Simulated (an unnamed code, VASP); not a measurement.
W in VASP and in the unnamed code

Contents of INCAR:

```
SYSTEM = W
PREC     = Accurate       ! precision mode
ENCUT    = 520            ! plane-wave cutoff, eV
EDIFF    = 1E-6           ! SCF threshold, eV
ISMEAR   = 0              ! smearing method
SIGMA    = 0.1            ! smearing width, eV
LREAL    = .FALSE.        ! projectors in reciprocal space
LASPH    = .TRUE.         ! aspherical terms in the spheres
NELM     = 80             ! most SCF steps
ALGO     = Fast           ! electronic algorithm
ISIF     = 2              ! what is computed and relaxed
LWAVE    = .FALSE.        ! write WAVECAR
LCHARG   = .FALSE.        ! write CHGCAR
GGA      = PS             ! functional
NBANDS   = 66             ! bands
```

Contents of KPOINTS:

```
regular mesh
0
G
  8 8 8
  0 0 0
```

Contents of POSCAR:

```
W
1.0
    5.0818688671      0.0000000000      0.0000000000
    0.0000000000      5.0818688671      0.0000000000
    0.0000000000      0.0000000000      5.0818688671
W
8
Direct
    0.0000000000      0.0000000000      0.0000000000
    0.5000000000      0.5000000000      0.5000000000
    0.0000000000      0.5000000000      0.2500000000
    0.0000000000      0.5000000000      0.7500000000
    0.2500000000      0.0000000000      0.5000000000
    0.7500000000      0.0000000000      0.5000000000
    0.5000000000      0.7500000000      0.0000000000
    0.5000000000      0.2500000000      0.0000000000
```

Input for the unnamed code:

```yaml
crystal:
  lattice:
    - [5.0818688671, 0.0, 0.0]
    - [0.0, 5.0818688671, 0.0]
    - [0.0, 0.0, 5.0818688671]
  atoms:
    - { symbol: W, position: [0.0, 0.0, 0.0] }
    - { symbol: W, position: [0.5, 0.5, 0.5] }
    - { symbol: W, position: [0.0, 0.5, 0.25] }
    - { symbol: W, position: [0.0, 0.5, 0.75] }
    - { symbol: W, position: [0.25, 0.0, 0.5] }
    - { symbol: W, position: [0.75, 0.0, 0.5] }
    - { symbol: W, position: [0.5, 0.75, 0.0] }
    - { symbol: W, position: [0.5, 0.25, 0.0] }
basis:
  ecutwfc: 420
kpoints:
  mp_grid: { grid: [8, 8, 8] }
hamiltonian:
  xc: pbesol
scf:
  occupations: { method: gaussian, width: 0.1 }
output:
  forces: true
  stress: true
  eigenvalues: true
  write_density: true
  write_potential: true
  elf: true
  volumetric_format: npy
```

Alike in both runs: task single point; functional PBEsol; k mesh 8 × 8 × 8; occupations gaussian, width 0.1 eV; no spin polarisation.

```csv
,VASP,unnamed code
version,VASP 6.6.1,unnamed code
potentials or method,"VASP PAW PBE potentials, release 64 (W_sv)","scalar-relativistic, plane waves, PAW"
plane-wave cutoff (eV),520,420
valence electrons in the cell,112,112
```

VASP gave:

- gap on the k mesh at the Fermi level (eV): none
- pressure (GPa): -8.2

What did the unnamed code give for the same quantities?

gap on the k mesh at the Fermi level (eV): none; pressure (GPa): -8.8.

VASP's potentials were made for PBE, not for PBEsol. A gap of «none» marks a metal or a gap that the smearing closes.

Spin-orbit coupling is off throughout.

Cost of the runs:

|  | VASP | unnamed code |
| --- | --- | --- |
| wall time | not given | 5.1 s |
| run on | 1 core | 2 threads |
| processor | Intel Xeon Platinum 8488C (Sapphire Rapids) | Intel Xeon 6975P-C (Granite Rapids) |
| launch command | `mpirun -np 1 vasp_std > vasp.out` | `dft run input.yaml --threads 2 --pin off --max-ram 5120MiB --backend cpu --events-out ev --progress --plain --runs-dir out` |

Each time is that of a single run on a host shared with other jobs, which can slow it. A run may also have computed things that aren't shown. The unnamed code was a development build.
